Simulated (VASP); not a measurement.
# MgSe (R3m) in VASP: further runs

The runs below take MgSe through single point, with PBEsol.

Everything below comes from runs of VASP 6.6.1. Logs are shortened: lines on timing, memory, paths and dates and some standing lists are left out, and cuts for length are marked.

### 1 The cell of the first run

The structure is trigonal, space group R3m (No. 160). The conventional cell has a = 4.240 Å, b = 4.240 Å, c = 10.199 Å, α = 90.00°, β = 90.00°, γ = 120.00°. Mg (site symmetry 3m) has 4 Se at 2.57 to 2.58 Å within 3.4 Å. Se (site symmetry 3m) has 4 Mg at 2.57 to 2.58 Å within 3.4 Å.

### 2 Single point, PBEsol

File INCAR:

```
PREC = Accurate ; ENCUT = 600
EDIFF = 1E-6 ; ISMEAR = 0
SIGMA = 0.01 ; LREAL = False
LASPH = True ; NELM = 120
ALGO = Normal ; ISIF = 2
LWAVE = False ; LCHARG = False
GGA = PS ; NBANDS = 11
GGA_COMPAT = False
```

File KPOINTS:

```
Automatic mesh
0
Gamma
  6 6 6
```

File POSCAR:

```
MgSe
1.0
   -0.0360252731      2.9621913415      2.9621913415
    2.9621913415     -0.0360252731      2.9621913415
    2.9621913415      2.9621913415     -0.0360252731
Mg Se
1 1
Direct
   -0.0011573846     -0.0011573846     -0.0011573846
    0.2511573846      0.2511573846      0.2511573846
```

Potentials or basis: VASP PAW PBE potentials, release 64 (Mg, Se).

The run is started by

```bash
> cat potpaw_PBE.64/Mg/POTCAR potpaw_PBE.64/Se/POTCAR > POTCAR
> mpirun -np 1 vasp_std > vasp.out
```

OUTCAR:

```text
PREC = Accurate
   ENCUT = 600
   EDIFF = 1E-6
   ISMEAR = 0
   LREAL = False
   LASPH = True
   NELM = 120
   ISIF = 2
   GGA = PS

 ion  position               nearest neighbor table
   1  0.999  0.999  0.999-   2 2.57   2 2.58   2 2.58   2 2.58
   2  0.251  0.251  0.251-   1 2.57   1 2.58   1 2.58   1 2.58

  LATTYP: Found a trigonal (rhomboedric) cell.
 ALAT       =     4.1893260684
 COS(alpha) =     0.4878022285

  Lattice vectors:

 A1 = (  -0.0360252731,   2.9621913415,   2.9621913415)
 A2 = (   2.9621913415,  -0.0360252731,   2.9621913415)
 A3 = (   2.9621913415,   2.9621913415,  -0.0360252731)

Analysis of symmetry for initial positions (statically):
=====================================================================
 Subroutine PRICEL returns:
 Original cell was already a primitive cell.

 Routine SETGRP: Setting up the symmetry group for a
 trigonal (rhombohedral) supercell.

 Subroutine GETGRP returns: Found  6 space group operations
 (whereof  6 operations were pure point group operations)
 out of a pool of 12 trial point group operations.

The static configuration has the point symmetry C_3v.

Analysis of symmetry for dynamics (positions and initial velocities):
=====================================================================
 Subroutine PRICEL returns:
 Original cell was already a primitive cell.

 Routine SETGRP: Setting up the symmetry group for a
 trigonal (rhombohedral) supercell.

 Subroutine GETGRP returns: Found  6 space group operations
 (whereof  6 operations were pure point group operations)
 out of a pool of 12 trial point group operations.

The dynamic configuration has the point symmetry C_3v.

 Subroutine INISYM returns: Found  6 space group operations
 (whereof  6 operations are pure point group operations),
 and found     1 'primitive' translations

----------------------------------------------------------------------------------------

                                     Primitive cell

  volume of cell :      52.9322

  direct lattice vectors                    reciprocal lattice vectors
    -0.036025273  2.962191342  2.962191342    -0.165745521  0.167786084  0.167786084
     2.962191342 -0.036025273  2.962191342     0.167786084 -0.165745521  0.167786084
     2.962191342  2.962191342 -0.036025273     0.167786084  0.167786084 -0.165745521

  length of vectors
     4.189326068  4.189326068  4.189326068     0.289440698  0.289440698  0.289440698

  position of ions in fractional coordinates (direct lattice)
     0.998842615  0.998842615  0.998842615
     0.251157385  0.251157385  0.251157385

  ion indices of the primitive-cell ions
   primitive index   ion index
                 1           1
                 2           2

----------------------------------------------------------------------------------------

 KPOINTS: Automatic mesh

Automatic generation of k-mesh.
 Grid dimensions read from file:
 generate k-points for:    6    6    6

 Generating k-lattice:

  Cartesian coordinates                     Fractional coordinates (reciprocal lattice)
    -0.027624253  0.027964347  0.027964347     0.166666667  0.000000000  0.000000000
     0.027964347 -0.027624253  0.027964347     0.000000000  0.166666667  0.000000000
     0.027964347  0.027964347 -0.027624253     0.000000000  0.000000000  0.166666667

  Length of vectors
     0.048240116  0.048240116  0.048240116

  Shift w.r.t. Gamma in fractional coordinates (k-lattice)
     0.000000000  0.000000000  0.000000000

 Subroutine IBZKPT returns following result:
 ===========================================

 Found     32 irreducible k-points:

 Following reciprocal coordinates:
            Coordinates               Weight
  0.000000  0.000000  0.000000      1.000000
  0.166667 -0.000000 -0.000000      6.000000
  0.333333  0.000000 -0.000000      6.000000
  0.500000  0.000000  0.000000      3.000000
  0.166667  0.166667 -0.000000      6.000000
  0.333333  0.166667 -0.000000     12.000000
[... 16 lines left out ...]
  0.500000  0.500000  0.166667      6.000000
 -0.333333  0.500000  0.166667     12.000000
 [... further k-points ...]
   k-points           NKPTS =     32   k-points in BZ     NKDIM =     32   number of bands    NBANDS=     11
   number of dos      NEDOS =    301   number of ions     NIONS =      2
   total plane-waves  NPLWV =  46656
   dimension x,y,z NGX =    36 NGY =   36 NGZ =   36
   dimension x,y,z NGXF=    72 NGYF=   72 NGZF=   72
   ions per type =               1   1
   NGX,Y,Z   is equivalent  to a cutoff of  14.29, 14.29, 14.29 a.u.
   NGXF,Y,Z  is equivalent  to a cutoff of  28.57, 28.57, 28.57 a.u.
 SYSTEM =  unknown system
   PREC   = accura    normal or accurate (medium, high low for compatibility)
   ISTART =      0    job   : 0-new  1-cont  2-samecut
   ICHARG =      2    charge: 1-file 2-atom 10-const
   ISPIN  =      1    spin polarized calculation?
   LNONCOLLINEAR =      F non collinear calculations
   LSORBIT =      F    spin-orbit coupling
   LASPH  =      T    aspherical Exc in radial PAW
   ENCUT  =  600.0 eV  44.10 Ry    6.64 a.u.   8.37  8.37  8.37*2*pi/ulx,y,z
   NELM   =    120;   NELMIN=  2; NELMDL= -5     # of ELM steps
   EDIFF  = 0.1E-05   stopping-criterion for ELM
   LREAL  =      F    real-space projection
   EDIFFG = 0.1E-04   stopping-criterion for IOM
   NSW    =      0    number of steps for IOM
   IBRION =     -1    ionic relax: 0-MD 1-quasi-New 2-CG
   NFREE  =      0    steps in history (QN), initial steepest desc. (CG)
   ISIF   =      2    stress and relaxation
   ISYM   =      2    0-nonsym 1-usesym 2-fastsym
   POTIM  = 0.5000    time-step for ionic-motion
   TEBEG  =    0.0;   TEEND  =   0.0 temperature during run
   PSTRESS=    0.0 pullay stress
   NELECT =       8.0000    total number of electrons
   NUPDOWN=      -1.0000    fix difference up-down
   EMIN   =  10.00;   EMAX   =-10.00  energy-range for DOS
   EFERMI =   0.00;   METHOD = LEGACY
   ISMEAR =     0;   SIGMA  =   0.01  broadening in eV -4-tet -1-fermi 0-gaus
   EFERMI_NEDOS =   21; number of points for ismear=-14 and -15
   IALGO  =     38    algorithm
   IMIX   =      4    mixing-type and parameters
     AMIX     =   0.40;   BMIX     =  1.00
     AMIX_MAG =   1.60;   BMIX_MAG =  1.00
  volume/ion in A,a.u.               =      26.47       178.60
  Fermi-wavevector in a.u.,A,eV,Ry     =   0.872030  1.647898 10.346365  0.760436
  Thomas-Fermi vector in A             =   1.991222
   LORBIT       =      0    0 simple, 1 ext, 2 COOP (PROOUT), +10 PAW based schemes
   GGA     = PS    functional components
   LHFCALC =     F    Hartree Fock is set to
   AEXX    =    0.0000 exact exchange contribution
   IVDW    =     0    specifies the selected vdW correction
   LEPSILON=     F    determine dielectric tensor
   LRPA    =     F    only Hartree local field effects (RPA)
 non-spin polarized calculation
 Gauss-broadening in eV      SIGMA  =   0.01
  energy-cutoff  :      600.00
  volume of cell :       52.93
 maximum number of plane-waves:      1784
 NGX is ok and might be reduce to    36
   NGX = 17   NGY = 17   NGZ = 17

 number of electron       8.0000000 magnetization

 Free energy of the ion-electron system (eV)
  ---------------------------------------------------
  ext. energy  EPLUGINS =         0.00000000
  ---------------------------------------------------
  free energy    TOTEN  =        -8.00228298 eV

  energy without entropy =       -8.00228298  energy(sigma->0) =       -8.00228298

 E-fermi :   0.6833     XC(G=0):  -8.3285

 val. band max:        0.6142341849   @ k =   0.0000   0.0000   0.0000
 cond. band min:       3.0115835378   @ k =   0.0000   0.0000   0.0000
 fundamental gap:      2.3973493530
 Fermi energy:         0.6832688908

 k-point     1 :       0.0000    0.0000    0.0000
  band No.  band energies     occupation
      1     -11.0591      2.00000
      2       0.5090      2.00000
      3       0.5090      2.00000
      4       0.6142      2.00000
      5       3.0116      0.00000
      6       7.5089      0.00000
      7       7.5089      0.00000
      8       7.7363      0.00000
      9      10.7741      0.00000
     10      10.7741      0.00000
     11      12.0341      0.00000

 k-point     2 :       0.1667   -0.0000   -0.0000
  band No.  band energies     occupation
      1     -10.9360      2.00000
      2      -0.6747      2.00000
      3       0.4148      2.00000
      4       0.4990      2.00000
      5       4.1166      0.00000
      6       7.3412      0.00000
      7       7.7698      0.00000
      8       7.9484      0.00000
      9      10.0261      0.00000
     10      10.1201      0.00000
     11      11.7451      0.00000

 k-point     3 :       0.3333    0.0000   -0.0000
  band No.  band energies     occupation
      1     -10.6651      2.00000
      2      -2.1135      2.00000
      3       0.2456      2.00000
      4       0.3121      2.00000
      5       4.7189      0.00000
      6       7.6145      0.00000
      7       7.7230      0.00000
      8       8.0614      0.00000
      9      10.7968      0.00000
     10      11.0060      0.00000
     11      11.1391      0.00000
[... 267 lines left out ...]
 k-point    23 :       0.5000    0.5000    0.1667
  band No.  band energies     occupation
      1     -10.3685      2.00000
      2      -2.2062      2.00000
      3      -0.8804      2.00000
      4      -0.4596      2.00000
      5       4.4667      0.00000
      6       6.1837      0.00000
      7       9.0630      0.00000
      8      10.0012      0.00000
      9      11.3748      0.00000
     10      13.4718      0.00000
     11      14.3616      0.00000

 k-point    24 :      -0.3333    0.5000    0.1667
  band No.  band energies     occupation
      1     -10.3222      2.00000
      2      -2.1133      2.00000
      3      -1.0984      2.00000
      4      -0.7949      2.00000
      5       4.9761      0.00000
      6       6.5879      0.00000
      7       8.8502      0.00000
      8       9.3096      0.00000
      9      11.8265      0.00000
     10      13.3408      0.00000
     11      13.9388      0.00000

 [... further k-points ...]

------------------------ aborting loop because EDIFF is reached ----------------------------------------

  FORCE on cell =-STRESS in cart. coord.  units (eV):
  Direction    XX          YY          ZZ          XY          YZ          ZX
  --------------------------------------------------------------------------------------
  -------------------------------------------------------------------------------------
  Total       -0.1824910     -0.1824910     -0.1824910      0.0904055      0.0904055      0.0904055
  in kB       -5.5237234     -5.5237234     -5.5237234      2.7364363      2.7364363      2.7364363
  external PRESSURE =      -5.5237234 kB  Pullay stress =       0.0000000 kB

 VOLUME and BASIS-vectors are now :
 -----------------------------------------------------------------------------
  energy-cutoff  :      600.00
  volume of cell :       52.93
      direct lattice vectors                 reciprocal lattice vectors
    -0.036025273  2.962191342  2.962191342    -0.165745521  0.167786084  0.167786084
     2.962191342 -0.036025273  2.962191342     0.167786084 -0.165745521  0.167786084
     2.962191342  2.962191342 -0.036025273     0.167786084  0.167786084 -0.165745521

 POSITION                                       TOTAL-FORCE (eV/Angst)
 -----------------------------------------------------------------------------------
      5.88154      5.88154      5.88154        -0.001434     -0.001434     -0.001434
      1.47890      1.47890      1.47890         0.001434      0.001434      0.001434
 -----------------------------------------------------------------------------------
    total drift:                               -0.000036     -0.000036     -0.000036

  FREE ENERGIE OF THE ION-ELECTRON SYSTEM (eV)
  ---------------------------------------------------
  free  energy   TOTEN  =        -8.0022829772 eV

  energy  without entropy=       -8.0022829772  energy(sigma->0) =       -8.00228298
```

Wall time 29 s (1 thread of AMD EPYC 9R14 (Zen 4), shared host); peak memory 0.18 GiB.

Results:

```
Free energy            : -8.0023 eV
Pressure               : -0.6 GPa
Band gap on the k mesh : 2.40 eV
```

Forces on the atoms (eV/Å):
```
Mg  -0.001 -0.001 -0.001
Se   0.001  0.001  0.001
```

Caveat: the PAW data sets were made with another functional, which shifts forces and pressure a little.

### 3 Single point, PBEsol

File INCAR:

```
SYSTEM = MgSe
PREC = Accurate
ENCUT = 600
EDIFF = 1E-6
ISMEAR = 0
SIGMA = 0.01
LREAL = .False.
LASPH = .True.
NELM = 120
ALGO = Normal
ISIF = 2
LWAVE = .False.
LCHARG = .True.
GGA = PS
LELF = .True.
LVHAR = .True.
NBANDS = 11
GGA_COMPAT = .False.
```

File KPOINTS:

```
Automatic mesh
0
Gamma
  6 6 6
  0 0 0
```

POSCAR is that of step 2.

Potentials or basis: VASP PAW PBE potentials, release 64 (Mg, Se).

The run is started by

```bash
> cat potpaw_PBE.64/Mg/POTCAR potpaw_PBE.64/Se/POTCAR > POTCAR
> mpirun -np 1 vasp_std > vasp.out
```

Wall time 31 s (1 thread of AMD EPYC 9R14 (Zen 4), shared host); peak memory 0.18 GiB.

The run converged. Its results:

```yaml
Free_energy: -8.0023 eV
Pressure: -0.6 GPa
Band_gap_on_the_k_mesh: 2.40 eV
```

Forces in eV/Å, atoms in the order of the input:
```
Mg  -0.001 -0.001 -0.001
Se   0.001  0.001  0.001
```

Stress tensor (GPa, compression positive):
```
-0.55  0.27  0.27
 0.27 -0.55  0.27
 0.27  0.27 -0.55
```

Levels at points of the mesh, in eV from the valence-band top:
| k point | band 2 | band 3 | band 4 | band 5 | band 6 | band 7 |
| --- | --- | --- | --- | --- | --- | --- |
| (0.00, 0.00, 0.00) | -0.11 | -0.11 | 0.00 | 2.40 | 6.89 | 6.89 |
| (0.50, 0.00, 0.00) | -3.30 | -0.45 | -0.39 | 4.06 | 6.75 | 6.86 |
| (0.50, 0.50, 0.00) | -3.01 | -1.23 | -1.13 | 3.22 | 4.74 | 10.43 |
| (0.50, 0.50, 0.50) | -3.26 | -0.50 | -0.50 | 3.96 | 6.68 | 6.68 |

Caveat: the PAW data sets were made with another functional, which shifts forces and pressure a little.
